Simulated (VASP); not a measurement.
Input of a VASP 6.6.1 run:

The input INCAR:

```
  ALGO = Normal
  EDIFF = 1E-6
  ENCUT = 500
  GGA = PE
  GGA_COMPAT = F
  ISIF = 2
  ISMEAR = 0
  LASPH = T
  LCHARG = F
  LREAL = F
  LWAVE = F
  NBANDS = 16
  NELM = 120
  PREC = Accurate
  SIGMA = 0.02
```

The input KPOINTS:

```
k-points
0
Gamma
  8 8 8
```

The input POSCAR:

```
CdS
1.0
    0.0000000000      2.9337503757      2.9337503757
    2.9337503757      0.0000000000      2.9337503757
    2.9337503757      2.9337503757      0.0000000000
Cd S
1 1
Direct
    0.0000000000      0.0000000000      0.0000000000
    0.2500000000      0.2500000000      0.2500000000
```

Potentials or basis: VASP PAW PBE potentials, release 64 (Cd, S).

The run is started by

```console
$ cat potpaw_PBE.64/Cd/POTCAR potpaw_PBE.64/S/POTCAR > POTCAR
$ mpirun -np 1 vasp_std > vasp.out
```

Estimate the band gap on the k mesh.

1.11 eV.

Estimate the pressure.

2.0 GPa.

Caveat: the cell differs from its parent crystal (strained cell).

The PBE single point behind this (2 atoms in its input) needed 20 s on one MPI rank of Intel Xeon 8481C. The host was shared with other jobs.
